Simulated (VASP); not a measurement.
# Pb33S32 (a cell with a defect) in VASP: notebook, part 2 of 2

VASP 6.6.1.

## Step 3: Single point, PBEsol

The input, INCAR:

```
SYSTEM = Pb33S32
PREC = Accurate
ENCUT = 400
EDIFF = 1E-6
ISMEAR = -1
SIGMA = 0.05
LREAL = Auto
LASPH = .TRUE.
NELM = 120
ALGO = Normal
ISIF = 2
LWAVE = .FALSE.
LCHARG = .FALSE.
GGA = PS
ISYM = -1
NBANDS = 365
GGA_COMPAT = .FALSE.
```

The input, KPOINTS:

```
explicit points
1
Reciprocal
  0.25000000   0.25000000   0.25000000 1
```

The input, POSCAR:

```
Pb33S32
1.0
   11.8000000000      0.0000000000      0.0000000000
    0.0000000000     11.8000000000      0.0000000000
    0.0000000000      0.0000000000     11.8000000000
S Pb
32 33
Direct
    0.2501110000      0.9999690000      0.0009790000
    0.2488780000      0.0048310000      0.5011390000
    0.2491540000      0.5003390000      0.0056230000
    0.2345100000      0.5227030000      0.5219060000
    0.7506540000      0.0013750000      0.0020350000
    0.7514820000      0.9970890000      0.5023510000
    0.7511640000      0.5013540000      0.0081630000
    0.7686420000      0.4802790000      0.5248150000
    0.9998110000      0.2502190000      0.0009740000
    0.0046540000      0.2487730000      0.5011330000
    0.0012220000      0.7507720000      0.0020400000
    0.9969120000      0.7513950000      0.5023590000
    0.5002000000      0.2494210000      0.0056990000
    0.5222530000      0.2345790000      0.5219760000
    0.5012200000      0.7514410000      0.0080570000
    0.4798480000      0.7687060000      0.5246850000
    0.0002500000      0.0003250000      0.2522220000
    0.0009810000      0.0010300000      0.7520750000
    0.9999020000      0.5007470000      0.2518980000
    0.0032410000      0.5009340000      0.7543980000
    0.5006250000      0.0002770000      0.2518780000
    0.5008370000      0.0031440000      0.7543870000
    0.5002700000      0.5010610000      0.2229190000
    0.5043240000      0.5040960000      0.7363410000
    0.2422440000      0.2424310000      0.2439420000
    0.2529300000      0.2530200000      0.7480160000
    0.2557250000      0.7448570000      0.2547240000
    0.2476820000      0.7545140000      0.7576090000
    0.7446250000      0.2559750000      0.2546990000
    0.7544170000      0.2477750000      0.7575780000
    0.7580610000      0.7582540000      0.2475420000
    0.7501700000      0.7502740000      0.7520870000
    0.9984480000      0.9986060000      0.9978780000
    0.9991400000      0.9992920000      0.5010090000
    0.9984140000      0.4988450000      0.9969080000
    0.0010120000      0.4996280000      0.5003440000
    0.4986920000      0.9986260000      0.9968930000
    0.4995620000      0.0010590000      0.5003510000
    0.4981750000      0.4984030000      0.9855440000
    0.4136920000      0.4140310000      0.4367640000
    0.2467400000      0.2469390000      0.9999150000
    0.2351240000      0.2352250000      0.5052000000
    0.2483780000      0.7495850000      0.0017730000
    0.2456250000      0.7552840000      0.5028980000
    0.7494050000      0.2485310000      0.0018100000
    0.7549360000      0.2459600000      0.5030280000
    0.7507270000      0.7509090000      0.0022640000
    0.7646670000      0.7647630000      0.5078520000
    0.2472360000      0.9991040000      0.2474650000
    0.2502710000      0.9998820000      0.7517680000
    0.2427270000      0.5001900000      0.2389400000
    0.2533670000      0.5017660000      0.7525530000
    0.7502530000      0.9998160000      0.2488720000
    0.7469190000      0.9990300000      0.7527480000
    0.7553320000      0.4985660000      0.2421790000
    0.7460310000      0.4967780000      0.7549400000
    0.9989700000      0.2473410000      0.2474910000
    0.9997360000      0.2503990000      0.7517740000
    0.9996810000      0.7503520000      0.2488480000
    0.9988920000      0.7471040000      0.7527460000
    0.5000200000      0.2428850000      0.2390110000
    0.5015570000      0.2535550000      0.7525880000
    0.4984050000      0.7555100000      0.2420970000
    0.4966010000      0.7461070000      0.7548640000
    0.5843810000      0.5846780000      0.4439770000
```

Potentials or basis: VASP PAW PBE potentials, release 64 (S, Pb_d).

Started as:

```bash
$ cat potpaw_PBE.64/S/POTCAR potpaw_PBE.64/Pb_d/POTCAR > POTCAR
$ mpirun -np 1 vasp_std > vasp.out
```

OUTCAR:

```text
SYSTEM = Pb33S32
   PREC = Accurate
   ENCUT = 400
   EDIFF = 1E-6
   ISMEAR = -1
   LREAL = Auto
   LASPH = .TRUE.
   NELM = 120
   ISIF = 2
   GGA = PS
   ISYM = -1

 ion  position               nearest neighbor table
   1  0.250  1.000  0.001-  49 2.91  41 2.91  37 2.93  50 2.94  43 2.95  33 2.97
   2  0.249  0.005  0.501-  42 2.72  44 2.94  34 2.95  50 2.96  38 2.96  49 2.99
   3  0.249  0.500  0.006-  51 2.75  43 2.94  39 2.95  35 2.96  52 2.99  41 2.99
   4  0.235  0.523  0.522-  40 2.67  52 2.74  44 2.76  36 2.78  51 3.35  42 3.40
   5  0.751  0.001  0.002-  53 2.91  45 2.92  33 2.92  54 2.94  47 2.96  37 2.97
   6  0.751  0.997  0.502-  48 2.75  34 2.92  46 2.94  54 2.96  38 2.97  53 2.99
[... 14 lines left out ...]
  21  0.501  0.000  0.252-  61 2.87  63 2.89  38 2.93  53 2.95  49 2.99  37 3.01
  22  0.501  0.003  0.754-  37 2.86  54 2.90  62 2.95  50 2.96  38 3.00  64 3.03
  23  0.500  0.501  0.223-  39 2.80  40 2.91  65 2.96  63 3.01  55 3.02  51 3.04  61 3.05
  24  0.504  0.504  0.736-  56 2.86  64 2.87  39 2.94  62 2.96  52 2.97
  25  0.242  0.242  0.244-  57 2.87  49 2.87  41 2.88  51 3.04  61 3.04  42 3.09
  26  0.253  0.253  0.748-  42 2.88  62 2.93  52 2.94  41 2.97  50 2.99  58 2.99
  27  0.256  0.745  0.255-  63 2.87  51 2.90  44 2.93  43 2.99  49 3.00  59 3.02
  28  0.248  0.755  0.758-  43 2.88  50 2.90  60 2.94  64 2.94  52 2.98  44 3.01
  29  0.745  0.256  0.255-  55 2.87  61 2.90  46 2.94  45 2.99  57 3.00  53 3.02
  30  0.754  0.248  0.758-  45 2.88  58 2.90  54 2.94  56 2.94  62 2.99  46 3.00
  31  0.758  0.758  0.248-  53 2.85  59 2.85  47 2.90  63 3.06  55 3.07  48 3.07
  32  0.750  0.750  0.752-  48 2.89  60 2.94  54 2.94  47 2.95  56 2.99  64 2.99
  33  0.998  0.999  0.998-  18 2.90   5 2.92  11 2.93   9 2.97   1 2.97  17 3.00  47 4.13
  34  0.999  0.999  0.501-   6 2.92  12 2.93  17 2.94  10 2.94   2 2.95  18 2.96  48 3.91  42 3.94
                            44 4.09  46 4.10
  35  0.998  0.499  0.997-  20 2.86   7 2.92   9 2.93   3 2.96  11 2.97  19 3.01  51 4.06  55 4.07
                            60 4.11  58 4.12  56 4.13
  36  0.001  0.500  0.500-   8 2.77   4 2.78  19 2.93  10 2.96  12 2.97  20 3.00
  37  0.499  0.999  0.997-  22 2.86  15 2.92   1 2.93  13 2.96   5 2.97  21 3.01  61 4.06  63 4.07
                            54 4.11  50 4.12  64 4.13
  38  0.500  0.001  0.500-  16 2.77  14 2.78  21 2.93   2 2.96   6 2.97  22 3.00
[... 47 lines left out ...]
  63  0.498  0.756  0.242-  15 2.76  27 2.87  21 2.89  23 3.01  31 3.06  65 3.28  16 3.35  37 4.07
                            43 4.09  47 4.11  49 4.13
  64  0.497  0.746  0.755-  16 2.74  24 2.87  28 2.94  15 2.99  32 2.99  22 3.03  39 3.99  52 4.07
                            37 4.13  43 4.13
  65  0.584  0.585  0.444-  16 2.67   8 2.67  40 2.85  23 2.96  48 3.10  63 3.28  55 3.28

IMPORTANT INFORMATION: All symmetrisations will be switched off!
NOSYMM: (Re-)initialisation of all symmetry stuff for point group C_1.

----------------------------------------------------------------------------------------

                                     Primitive cell

  volume of cell :    1643.0320

  direct lattice vectors                    reciprocal lattice vectors
    11.800000000  0.000000000  0.000000000     0.084745763  0.000000000  0.000000000
     0.000000000 11.800000000  0.000000000     0.000000000  0.084745763  0.000000000
     0.000000000  0.000000000 11.800000000     0.000000000  0.000000000  0.084745763

  length of vectors
    11.800000000 11.800000000 11.800000000     0.084745763  0.084745763  0.084745763

  position of ions in fractional coordinates (direct lattice)
     0.250111000  0.999969000  0.000979000
     0.248878000  0.004831000  0.501139000
     0.249154000  0.500339000  0.005623000
     0.234510000  0.522703000  0.521906000
     0.750654000  0.001375000  0.002035000
     0.751482000  0.997089000  0.502351000
[... 57 lines left out ...]
     0.496601000  0.746107000  0.754864000
     0.584381000  0.584678000  0.443977000

  ion indices of the primitive-cell ions
   primitive index   ion index
                 1           1
                 2           2
[... 82 lines left out ...]
   NGXF,Y,Z  is equivalent  to a cutoff of  22.54, 22.54, 22.54 a.u.
 SYSTEM =  Pb33S32
   PREC   = accura    normal or accurate (medium, high low for compatibility)
   ISTART =      0    job   : 0-new  1-cont  2-samecut
   ICHARG =      2    charge: 1-file 2-atom 10-const
   ISPIN  =      1    spin polarized calculation?
   LNONCOLLINEAR =      F non collinear calculations
   LSORBIT =      F    spin-orbit coupling
   LASPH  =      T    aspherical Exc in radial PAW
   ENCUT  =  400.0 eV  29.40 Ry    5.42 a.u.  19.24 19.24 19.24*2*pi/ulx,y,z
   NELM   =    120;   NELMIN=  2; NELMDL= -5     # of ELM steps
   EDIFF  = 0.1E-05   stopping-criterion for ELM
   LREAL  =      T    real-space projection
   EDIFFG = 0.1E-04   stopping-criterion for IOM
   NSW    =      0    number of steps for IOM
   IBRION =     -1    ionic relax: 0-MD 1-quasi-New 2-CG
   NFREE  =      0    steps in history (QN), initial steepest desc. (CG)
   ISIF   =      2    stress and relaxation
   ISYM   =     -1    0-nonsym 1-usesym 2-fastsym
   POTIM  = 0.5000    time-step for ionic-motion
   TEBEG  =    0.0;   TEEND  =   0.0 temperature during run
   PSTRESS=    0.0 pullay stress
   NELECT =     654.0000    total number of electrons
   NUPDOWN=      -1.0000    fix difference up-down
   EMIN   =  10.00;   EMAX   =-10.00  energy-range for DOS
   EFERMI =   0.00;   METHOD = LEGACY
   ISMEAR =    -1;   SIGMA  =   0.05  broadening in eV -4-tet -1-fermi 0-gaus
   EFERMI_NEDOS =   21; number of points for ismear=-14 and -15
   IALGO  =     38    algorithm
   IMIX   =      4    mixing-type and parameters
     AMIX     =   0.40;   BMIX     =  1.00
     AMIX_MAG =   1.60;   BMIX_MAG =  1.00
  volume/ion in A,a.u.               =      25.28       170.58
  Fermi-wavevector in a.u.,A,eV,Ry     =   1.204256  2.275713 19.731604  1.450232
  Thomas-Fermi vector in A             =   2.339986
   LORBIT       =      0    0 simple, 1 ext, 2 COOP (PROOUT), +10 PAW based schemes
   GGA     = PS    functional components
   LHFCALC =     F    Hartree Fock is set to
   AEXX    =    0.0000 exact exchange contribution
   IVDW    =     0    specifies the selected vdW correction
   LEPSILON=     F    determine dielectric tensor
   LRPA    =     F    only Hartree local field effects (RPA)
 non-spin polarized calculation
  energy-cutoff  :      400.00
  volume of cell :     1643.03
 maximum number of plane-waves:     29824
 NGX is ok and might be reduce to    80

 number of electron     654.0000000 magnetization

 Free energy of the ion-electron system (eV)
  ---------------------------------------------------
  ext. energy  EPLUGINS =         0.00000000
  ---------------------------------------------------
  free energy    TOTEN  =      -303.60828743 eV

  energy without entropy =     -303.60754601  energy(sigma->0) =     -303.60791672

 E-fermi :   6.6906     XC(G=0): -10.0453

 val. band max:        6.2988439983   @ k =   0.2500   0.2500   0.2500
 cond. band min:       7.1059028697   @ k =   0.2500   0.2500   0.2500
 fundamental gap:      0.8070588714
 Fermi energy:         6.6906048167

 k-point     1 :       0.2500    0.2500    0.2500
  band No.  band energies     occupation
      1     -10.9992      2.00000
      2     -10.8830      2.00000
      3     -10.8546      2.00000
      4     -10.8479      2.00000
      5     -10.8439      2.00000
      6     -10.8326      2.00000
[... 331 lines left out ...]
    338       7.7680      0.00000
    339       7.8381      0.00000
 [bands above 339 left out]

------------------------ aborting loop because EDIFF is reached ----------------------------------------

  FORCE on cell =-STRESS in cart. coord.  units (eV):
  Direction    XX          YY          ZZ          XY          YZ          ZX
  --------------------------------------------------------------------------------------
  -------------------------------------------------------------------------------------
  Total       19.8133848     19.8051045     17.9259265      1.0031786      0.4803891      0.4835082
  in kB       19.3207168     19.3126424     17.4801909      0.9782341      0.4684441      0.4714855
  external PRESSURE =      18.7045167 kB  Pullay stress =       0.0000000 kB

 VOLUME and BASIS-vectors are now :
 -----------------------------------------------------------------------------
  energy-cutoff  :      400.00
  volume of cell :     1643.03
      direct lattice vectors                 reciprocal lattice vectors
    11.800000000  0.000000000  0.000000000     0.084745763  0.000000000  0.000000000
     0.000000000 11.800000000  0.000000000     0.000000000  0.084745763  0.000000000
     0.000000000  0.000000000 11.800000000     0.000000000  0.000000000  0.084745763

 POSITION                                       TOTAL-FORCE (eV/Angst)
 -----------------------------------------------------------------------------------
      2.95131     11.79963      0.01155        -0.001318     -0.000540      0.001699
      2.93676      0.05701      5.91344        -0.002967      0.001606     -0.000267
      2.94002      5.90400      0.06635         0.002042     -0.001423     -0.000902
      2.76722      6.16790      6.15849        -0.002147     -0.000828     -0.000723
      8.85772      0.01623      0.02401        -0.001932     -0.000638      0.000637
      8.86749     11.76565      5.92774        -0.004328      0.001427     -0.000944
[... 57 lines left out ...]
      5.85989      8.80406      8.90740         0.000178      0.000216      0.003293
      6.89570      6.89920      5.23893         0.005150     -0.005267     -0.000972
 -----------------------------------------------------------------------------------
    total drift:                               -0.008569     -0.005762     -0.000216

  FREE ENERGIE OF THE ION-ELECTRON SYSTEM (eV)
  ---------------------------------------------------
  free  energy   TOTEN  =      -303.6082874327 eV

  energy  without entropy=     -303.6075460050  energy(sigma->0) =     -303.60791672
```

Run time: 12 min. Hardware: 1 thread of AMD EPYC 9R45 (Zen 5), shared host; peak memory 1.1 GiB.

Results:

```yaml
Free_energy: -303.6083 eV
Pressure: 1.9 GPa
Largest_force: 0.011 eV/Å
Band_gap_on_the_k_mesh: 0.81 eV
```

Forces on the atoms (eV/Å):
```
S   -0.001 -0.001  0.002
S   -0.003  0.002  0.000
S    0.002 -0.001 -0.001
S   -0.002 -0.001 -0.001
S   -0.002 -0.001  0.001
S   -0.004  0.001 -0.001
S   -0.003  0.000  0.000
S    0.000 -0.002 -0.009
S    0.000  0.000  0.002
S   -0.002  0.000  0.001
S   -0.001 -0.002  0.000
S   -0.002 -0.002 -0.001
S   -0.003  0.003  0.000
S    0.000  0.001 -0.005
S   -0.001 -0.002 -0.001
S   -0.001  0.003 -0.003
S    0.000  0.001  0.000
S   -0.004 -0.002 -0.001
S   -0.002 -0.002  0.000
S    0.000  0.000  0.000
S   -0.001  0.000  0.000
S    0.000  0.000  0.001
S    0.003 -0.006  0.004
S   -0.011 -0.001  0.001
S    0.001  0.001  0.000
S   -0.003 -0.001 -0.001
S    0.003 -0.005 -0.003
S    0.000 -0.001  0.001
S   -0.004  0.001 -0.001
S   -0.002  0.001  0.001
S   -0.001 -0.001 -0.002
S    0.000  0.001 -0.002
Pb   0.001  0.000 -0.001
Pb   0.004  0.003  0.000
Pb   0.000  0.000 -0.001
Pb  -0.001  0.000  0.001
Pb   0.001 -0.001 -0.002
Pb   0.003  0.004  0.001
Pb   0.002 -0.001 -0.003
Pb   0.009 -0.002 -0.006
Pb   0.000 -0.001 -0.001
Pb   0.002  0.002  0.002
Pb   0.000  0.001  0.002
Pb   0.000  0.002  0.002
Pb   0.001  0.001  0.001
Pb   0.003 -0.001  0.001
Pb   0.001  0.000  0.002
Pb  -0.006 -0.006  0.002
Pb  -0.001  0.001 -0.002
Pb   0.002  0.002  0.001
Pb   0.003  0.003  0.003
Pb   0.004  0.002  0.000
Pb   0.002  0.001 -0.001
Pb   0.002  0.000  0.002
Pb  -0.002  0.000  0.002
Pb   0.002 -0.001  0.005
Pb   0.000 -0.001 -0.002
Pb   0.002  0.002  0.001
Pb  -0.001  0.002 -0.001
Pb   0.000  0.000  0.002
Pb   0.002  0.006  0.005
Pb   0.004  0.000  0.000
Pb  -0.002  0.000  0.002
Pb   0.000  0.000  0.003
Pb   0.005 -0.005 -0.001
```

Stress tensor (GPa, compression positive):
```
1.93 0.10 0.05
0.10 1.93 0.05
0.05 0.05 1.75
```

Levels at points of the mesh, in eV from the valence-band top:
```csv
k point,band 325,band 326,band 327,band 328,band 329,band 330
"(0.25, 0.25, 0.25)",-0.79,-0.54,0.00,0.81,0.86,0.90
```

Caveat: the PAW data sets were made with another functional, which shifts forces and pressure a little; spin-orbit coupling is left out, which moves the levels of the heavy elements.
